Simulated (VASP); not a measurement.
# Ba (P6_3/mmc) in VASP: single point with r2SCAN

Aim: the single point of Ba with r2SCAN.

All numbers are computed with VASP 6.6.1; they aren't measurements. Logs are shortened: lines on timing, memory, paths and dates and some standing lists are left out, and cuts for length are marked.

## (1) The cell of the first run

The structure is hexagonal, space group P6_3/mmc (No. 194). The conventional cell has a = 4.491 Å, b = 4.491 Å, c = 7.452 Å, α = 90.00°, β = 90.00°, γ = 120.00°. Within 5.9 Å of Ba (site symmetry -6m2) lie 12 Ba at 4.49 to 4.54 Å.

This isn't the form of Ba at room conditions, which is bcc.

## (2) Single point, r2SCAN

POSCAR reads:

```
Ba
1.0
    4.4905626563      0.0000000000      0.0000000000
   -2.2452813281      3.8889413376      0.0000000000
    0.0000000000      0.0000000000      7.4515962838
Ba
2
Direct
    0.3333333333      0.6666666667      0.2500000000
    0.6666666667      0.3333333333      0.7500000000
```

INCAR.step1 reads:

```
ALGO = Normal ; EDIFF = 1E-5
ENCUT = 550 ; GGA = PE
GGA_COMPAT = False ; ISMEAR = -1
LASPH = True ; LCHARG = False
LREAL = False ; LWAVE = True
NBANDS = 17 ; NELM = 120
PREC = Accurate ; SIGMA = 0.05
```

INCAR.step2 reads:

```
ALGO = Normal ; EDIFF = 1E-6
ENCUT = 550 ; GGA_COMPAT = False
ISIF = 2 ; ISMEAR = -1
ISTART = 1 ; LASPH = True
LCHARG = False ; LMIXTAU = True
LREAL = False ; LWAVE = False
METAGGA = R2SCAN ; NBANDS = 17
NELM = 120 ; PREC = Accurate
SIGMA = 0.05
```

KPOINTS reads:

```
k-points
0
Gamma
  6 6 3
```

Potentials or basis: VASP PAW PBE potentials, release 64 (Ba_sv).

Run with:

```console
$ cat potpaw_PBE.64/Ba_sv/POTCAR > POTCAR
$ cp INCAR.step1 INCAR
$ mpirun -np 1 vasp_std > vasp.out
$ cp INCAR.step2 INCAR
$ mpirun -np 1 vasp_std > vasp.out
```

OUTCAR:

```text
EDIFF = 1E-6
   ENCUT = 550
   ISIF = 2
   ISMEAR = -1
   ISTART = 1
   LASPH = True
   LREAL = False
   METAGGA = R2SCAN
   NELM = 120
   PREC = Accurate

 ion  position               nearest neighbor table
   1  0.333  0.667  0.250-   2 4.54   2 4.54   2 4.54   2 4.54   2 4.54   2 4.54
   2  0.667  0.333  0.750-   1 4.54   1 4.54   1 4.54   1 4.54   1 4.54   1 4.54

  LATTYP: Found a hexagonal cell.
 ALAT       =     4.4905626563
 C/A-ratio  =     1.6593903379

  Lattice vectors:

 A1 = (   4.4905626563,   0.0000000000,   0.0000000000)
 A2 = (  -2.2452813281,   3.8889413376,   0.0000000000)
 A3 = (   0.0000000000,   0.0000000000,   7.4515962838)

Analysis of symmetry for initial positions (statically):
=====================================================================
 Subroutine PRICEL returns:
 Original cell was already a primitive cell.

 Routine SETGRP: Setting up the symmetry group for a
 hexagonal supercell.

 Subroutine GETGRP returns: Found 24 space group operations
 (whereof 12 operations were pure point group operations)
 out of a pool of 24 trial point group operations.

The static configuration has the point symmetry D_3d.
 The point group associated with its full space group is D_6h.

Analysis of symmetry for dynamics (positions and initial velocities):
=====================================================================
 Subroutine PRICEL returns:
 Original cell was already a primitive cell.

 Routine SETGRP: Setting up the symmetry group for a
 hexagonal supercell.

 Subroutine GETGRP returns: Found 24 space group operations
 (whereof 12 operations were pure point group operations)
 out of a pool of 24 trial point group operations.

The dynamic configuration has the point symmetry D_3d.
 The point group associated with its full space group is D_6h.

 Subroutine INISYM returns: Found 24 space group operations
 (whereof 12 operations are pure point group operations),
 and found     1 'primitive' translations

----------------------------------------------------------------------------------------

                                     Primitive cell

  volume of cell :     130.1312

  direct lattice vectors                    reciprocal lattice vectors
     4.490562656  0.000000000  0.000000000     0.222689243  0.128569695  0.000000000
    -2.245281328  3.888941338  0.000000000     0.000000000  0.257139389  0.000000000
     0.000000000  0.000000000  7.451596284     0.000000000  0.000000000  0.134199434

  length of vectors
     4.490562656  4.490562656  7.451596284     0.257139389  0.257139389  0.134199434

  position of ions in fractional coordinates (direct lattice)
     0.333333333  0.666666667  0.250000000
     0.666666667  0.333333333  0.750000000

  ion indices of the primitive-cell ions
   primitive index   ion index
                 1           1
                 2           2

----------------------------------------------------------------------------------------

 KPOINTS: k-points

Automatic generation of k-mesh.
 Grid dimensions read from file:
 generate k-points for:    6    6    3

 Generating k-lattice:

  Cartesian coordinates                     Fractional coordinates (reciprocal lattice)
     0.037114874  0.021428282  0.000000000     0.166666667  0.000000000  0.000000000
     0.000000000  0.042856565  0.000000000     0.000000000  0.166666667  0.000000000
     0.000000000  0.000000000  0.044733145     0.000000000  0.000000000  0.333333333

  Length of vectors
     0.042856565  0.042856565  0.044733145

  Shift w.r.t. Gamma in fractional coordinates (k-lattice)
     0.000000000  0.000000000  0.000000000

 Subroutine IBZKPT returns following result:
 ===========================================

 Found     14 irreducible k-points:

 Following reciprocal coordinates:
            Coordinates               Weight
  0.000000  0.000000  0.000000      1.000000
  0.166667  0.000000  0.000000      6.000000
  0.333333  0.000000  0.000000      6.000000
  0.500000  0.000000  0.000000      3.000000
  0.166667  0.166667  0.000000      6.000000
  0.333333  0.166667  0.000000     12.000000
  0.333333  0.333333  0.000000      2.000000
  0.000000  0.000000  0.333333      2.000000
  0.166667  0.000000  0.333333     12.000000
  0.333333  0.000000  0.333333     12.000000
  0.500000  0.000000  0.333333      6.000000
  0.166667  0.166667  0.333333     12.000000
  0.333333  0.166667  0.333333     24.000000
  0.333333  0.333333  0.333333      4.000000
   k-points           NKPTS =     14   k-points in BZ     NKDIM =     14   number of bands    NBANDS=     17
   number of dos      NEDOS =    301   number of ions     NIONS =      2
   total plane-waves  NPLWV =  77760
   dimension x,y,z NGX =    36 NGY =   36 NGZ =   60
   dimension x,y,z NGXF=    72 NGYF=   72 NGZF=  120
   ions per type =               2
   NGX,Y,Z   is equivalent  to a cutoff of  13.33, 13.33, 13.39 a.u.
   NGXF,Y,Z  is equivalent  to a cutoff of  26.66, 26.66, 26.77 a.u.
 SYSTEM =  unknown system
   PREC   = accura    normal or accurate (medium, high low for compatibility)
   ISTART =      1    job   : 0-new  1-cont  2-samecut
   ICHARG =      0    charge: 1-file 2-atom 10-const
   ISPIN  =      1    spin polarized calculation?
   LNONCOLLINEAR =      F non collinear calculations
   LSORBIT =      F    spin-orbit coupling
   LASPH  =      T    aspherical Exc in radial PAW
   ENCUT  =  550.0 eV  40.42 Ry    6.36 a.u.   8.59  8.59 14.25*2*pi/ulx,y,z
   NELM   =    120;   NELMIN=  2; NELMDL=  0     # of ELM steps
   EDIFF  = 0.1E-05   stopping-criterion for ELM
   LREAL  =      F    real-space projection
   EDIFFG = 0.1E-04   stopping-criterion for IOM
   NSW    =      0    number of steps for IOM
   IBRION =     -1    ionic relax: 0-MD 1-quasi-New 2-CG
   NFREE  =      0    steps in history (QN), initial steepest desc. (CG)
   ISIF   =      2    stress and relaxation
   ISYM   =      2    0-nonsym 1-usesym 2-fastsym
   POTIM  = 0.5000    time-step for ionic-motion
   TEBEG  =    0.0;   TEEND  =   0.0 temperature during run
   PSTRESS=    0.0 pullay stress
   NELECT =      20.0000    total number of electrons
   NUPDOWN=      -1.0000    fix difference up-down
   EMIN   =  10.00;   EMAX   =-10.00  energy-range for DOS
   EFERMI =   0.00;   METHOD = LEGACY
   ISMEAR =    -1;   SIGMA  =   0.05  broadening in eV -4-tet -1-fermi 0-gaus
   EFERMI_NEDOS =   21; number of points for ismear=-14 and -15
   IALGO  =     38    algorithm
   IMIX   =      4    mixing-type and parameters
     AMIX     =   0.40;   BMIX     =  1.00
     AMIX_MAG =   1.60;   BMIX_MAG =  1.00
  volume/ion in A,a.u.               =      65.07       439.08
  Fermi-wavevector in a.u.,A,eV,Ry     =   0.876915  1.657130 10.462615  0.768981
  Thomas-Fermi vector in A             =   1.996792
   LORBIT       =      0    0 simple, 1 ext, 2 COOP (PROOUT), +10 PAW based schemes
   METAGGA = R2SCAN    functional components
   LHFCALC =     F    Hartree Fock is set to
   AEXX    =    0.0000 exact exchange contribution
   IVDW    =     0    specifies the selected vdW correction
   LEPSILON=     F    determine dielectric tensor
   LRPA    =     F    only Hartree local field effects (RPA)
 non-spin polarized calculation
  energy-cutoff  :      550.00
  volume of cell :      130.13
 maximum number of plane-waves:      3851
 NGX is ok and might be reduce to    36

 number of electron      20.0000001 magnetization

 Free energy of the ion-electron system (eV)
  ---------------------------------------------------
  ext. energy  EPLUGINS =         0.00000000
  ---------------------------------------------------
  free energy    TOTEN  =       -52.81902348 eV

  energy without entropy =      -52.79320885  energy(sigma->0) =      -52.80611617

 E-fermi :   1.6893     XC(G=0):  -7.7161

 val. band max:        1.6704822686   @ k =   0.3333   0.1667   0.0000
 cond. band min:       1.7465410648   @ k =   0.1667   0.1667   0.0000
 fundamental gap:      0.0760587961
 Fermi energy:         1.6892665006

 k-point     1 :       0.0000    0.0000    0.0000
  band No.  band energies     occupation
      1     -28.3343      2.00000
      2     -28.2987      2.00000
      3     -13.3006      2.00000
      4     -12.9386      2.00000
      5     -12.9386      2.00000
      6     -12.8879      2.00000
[... 9 lines left out ...]
     16       4.0583      0.00000
     17       4.6503      0.00000

 k-point     2 :       0.1667    0.0000    0.0000
  band No.  band energies     occupation
      1     -28.3254      2.00000
      2     -28.2941      2.00000
      3     -13.2631      2.00000
      4     -13.0276      2.00000
      5     -12.9781      2.00000
      6     -12.9650      2.00000
[... 9 lines left out ...]
     16       4.0695      0.00000
     17       4.2398      0.00000

 k-point     3 :       0.3333    0.0000    0.0000
  band No.  band energies     occupation
      1     -28.3065      2.00000
      2     -28.2861      2.00000
      3     -13.2044      2.00000
      4     -13.1731      2.00000
      5     -13.1454      2.00000
      6     -13.0142      2.00000
[... 9 lines left out ...]
     16       5.0021      0.00000
     17       5.2474      0.00000

 k-point     4 :       0.5000    0.0000    0.0000
  band No.  band energies     occupation
      1     -28.2953      2.00000
      2     -28.2837      2.00000
      3     -13.2911      2.00000
      4     -13.2243      2.00000
      5     -13.1074      2.00000
      6     -13.0378      2.00000
[... 9 lines left out ...]
     16       6.3006      0.00000
     17       6.4450      0.00000
[... 143 lines left out ...]
      1     -28.3056      2.00000
      2     -28.2938      2.00000
      3     -13.2022      2.00000
      4     -13.1510      2.00000
      5     -13.0484      2.00000
      6     -13.0079      2.00000
[... 9 lines left out ...]
     16       4.4687      0.00000
     17       5.2390      0.00000

 k-point    13 :       0.3333    0.1667    0.3333
  band No.  band energies     occupation
      1     -28.2925      2.00000
      2     -28.2866      2.00000
      3     -13.2670      2.00000
      4     -13.2392      2.00000
      5     -13.0825      2.00000
      6     -13.0403      2.00000
[... 9 lines left out ...]
     16       4.7692      0.00000
     17       5.5499      0.00000

 k-point    14 :       0.3333    0.3333    0.3333
  band No.  band energies     occupation
      1     -28.2861      2.00000
      2     -28.2861      2.00000
      3     -13.2130      2.00000
      4     -13.2130      2.00000
      5     -13.1823      2.00000
      6     -13.1210      2.00000
[... 9 lines left out ...]
     16       4.7110      0.00000
     17       5.8943      0.00000

------------------------ aborting loop because EDIFF is reached ----------------------------------------

  FORCE on cell =-STRESS in cart. coord.  units (eV):
  Direction    XX          YY          ZZ          XY          YZ          ZX
  --------------------------------------------------------------------------------------
  -------------------------------------------------------------------------------------
  Total        0.0432022      0.0432022      0.0417851      0.0000000      0.0000000      0.0000000
  in kB        0.5319061      0.5319061      0.5144585      0.0000000      0.0000000      0.0000000
  external PRESSURE =       0.5260903 kB  Pullay stress =       0.0000000 kB

 VOLUME and BASIS-vectors are now :
 -----------------------------------------------------------------------------
  energy-cutoff  :      550.00
  volume of cell :      130.13
      direct lattice vectors                 reciprocal lattice vectors
     4.490562656  0.000000000  0.000000000     0.222689243  0.128569695  0.000000000
    -2.245281328  3.888941338  0.000000000     0.000000000  0.257139389  0.000000000
     0.000000000  0.000000000  7.451596284     0.000000000  0.000000000  0.134199434

 POSITION                                       TOTAL-FORCE (eV/Angst)
 -----------------------------------------------------------------------------------
     -0.00000      2.59263      1.86290        -0.000000      0.000000      0.000000
      2.24528      1.29631      5.58870         0.000000     -0.000000      0.000000
 -----------------------------------------------------------------------------------
    total drift:                               -0.000000      0.000000     -0.000000

  FREE ENERGIE OF THE ION-ELECTRON SYSTEM (eV)
  ---------------------------------------------------
  free  energy   TOTEN  =       -52.8190234847 eV

  energy  without entropy=      -52.7932088509  energy(sigma->0) =      -52.80611617
```

Run time: 2.5 min. Hardware: 1 thread of Intel Xeon 8481C, shared host; peak memory 0.29 GiB.

What came out:

```
Free energy            : -52.8190 eV
Pressure               : 0.1 GPa
Band gap on the k mesh : zero (bands 10 and 11 overlap by 0.42 eV)
```

Levels at points of the mesh, in eV from the Fermi level:
| k point | band 6 | band 7 | band 8 | band 9 | band 10 | band 11 | band 12 | band 13 | band 14 | band 15 |
| --- | --- | --- | --- | --- | --- | --- | --- | --- | --- | --- |
| (0.00, 0.00, 0.00) | -14.58 | -14.58 | -14.57 | -2.93 | -0.96 | 0.81 | 1.88 | 1.93 | 1.93 | 2.37 |
| (0.50, 0.00, 0.00) | -14.73 | -14.66 | -14.64 | -0.73 | -0.43 | -0.25 | 0.51 | 1.34 | 1.83 | 1.94 |

Caveat: the PAW data sets were made with another functional, which shifts forces and pressure a little; spin-orbit coupling is left out, which moves the levels of the heavy elements.

The gap in the log of VASP goes by the Fermi energy; the results here count the filled bands.